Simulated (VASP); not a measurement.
## Ta: single point with LDA

The system is Ta.

```xyz
1
Lattice="-1.5732 1.5732 1.5732 1.5732 -1.5732 1.5732 1.5732 1.5732 -1.5732" Properties=species:S:1:pos:R:3 pbc="T T T"
Ta    0.0000    0.0000    0.0000
```

```
Program                : VASP 6.6.1
Task                   : single point
Functional             : LDA
Potentials or basis    : VASP PAW LDA potentials, release 64 (Ta_sv_GW)
Cutoff                 : 500 eV
k mesh                 : 11 × 11 × 11
Occupations            : fermi-dirac, width 0.05 eV
Spin                   : no spin polarisation
Dipole correction      : no
Further INCAR settings : ALGO = Normal; EDIFF = 1e-06; NBANDS = 12
```

- Pressure: 27.0 GPa
- Band gap on the k mesh: zero (an odd number of electrons rules out a gap without spin polarisation)

Levels at points of the mesh, in eV from the Fermi level:
```tsv
k point	band 2	band 3	band 4	band 5	band 6	band 7	band 8	band 9	band 10	band 11
(0.00, 0.00, 0.00)	-32.32	-32.32	-32.32	-8.31	0.66	0.66	0.66	4.46	4.46	15.28
```

Wall time 3.6 s on 1 thread of AMD EPYC 9R45 96-Core Processor (Zen 5), with other jobs on the host, peak memory 0.1 GiB.

Caveat: the cell stands under pressure; spin-orbit coupling is left out, which moves the levels of the heavy elements.
